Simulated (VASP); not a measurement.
A run of VASP 6.6.1 is set up as follows.

The input INCAR:

```
SYSTEM = AlBSb3P2
ALGO     = Normal         ! electronic algorithm
EDIFF    = 1E-6           ! SCF threshold, eV
ENCUT    = 500            ! plane-wave cutoff, eV
GGA      = PE             ! functional
GGA_COMPAT= .FALSE.      
ISIF     = 2              ! what is computed and relaxed
ISMEAR   = 0              ! smearing method
LASPH    = .TRUE.         ! aspherical terms in the spheres
LCHARG   = .FALSE.        ! write CHGCAR
LREAL    = .FALSE.        ! projectors in reciprocal space
LWAVE    = .FALSE.        ! write WAVECAR
NBANDS   = 24             ! bands
NELM     = 120            ! most SCF steps
PREC     = Accurate       ! precision mode
SIGMA    = 0.1            ! smearing width, eV
```

The input KPOINTS:

```
k-points
0
G
  6 6 2
  0 0 0
```

File POSCAR:

```
AlBSb3P2
1.0
    3.3967519684      0.0000000000      0.0000000000
    0.0000000000      3.5101939493      0.0000000000
    0.0000000000      0.0000000000     13.4512518765
Al B Sb P
1 1 3 2
Direct
    0.0000000000      0.0000000000      0.0162578679
    0.5000000000      0.5000000000      0.2144353304
    0.0000000000      0.0000000000      0.4381759858
    0.5000000000      0.5000000000      0.6013266825
    0.0000000000      0.5000000000      0.8628916078
    0.0000000000      0.5000000000      0.2951125273
    0.5000000000      0.0000000000      0.1337999983
```

Potentials or basis: VASP PAW PBE potentials, release 64 (Al, B, Sb, P).

Run with:

```console
$ cat potpaw_PBE.64/Al/POTCAR potpaw_PBE.64/B/POTCAR potpaw_PBE.64/Sb/POTCAR potpaw_PBE.64/P/POTCAR > POTCAR
$ mpirun -np 1 vasp_std > vasp.out
```

**Question.** What does it give for the largest force?

**Answer.** 0.053 eV/Å.

**Question.** Predict the pressure.

**Answer.** 0.0 GPa.

**Question.** Estimate the band gap on the k mesh.

**Answer.** Zero (an odd number of electrons rules out a gap without spin polarisation).

Forces on the atoms (eV/Å):
```
Al   0.000  0.000  0.033
B    0.000  0.000 -0.012
Sb   0.000  0.000  0.039
Sb   0.000  0.000  0.013
Sb   0.000  0.000 -0.032
P    0.000  0.000 -0.053
P    0.000  0.000  0.012
```

Caveat: spin-orbit coupling is left out, which moves the levels of the heavy elements; this functional lacks dispersion, which binds layers or chains, so the pressure and a relaxed spacing across them are unreliable; an odd number of electrons without spin polarisation forces a metal; a magnetic or distorted state may lie lower.

Time and hardware: the PBE single point behind this (7 atoms in its input) needed 1.9 min (wall time) on one MPI rank of Intel Xeon (Emerald Rapids). The host was shared with other jobs.
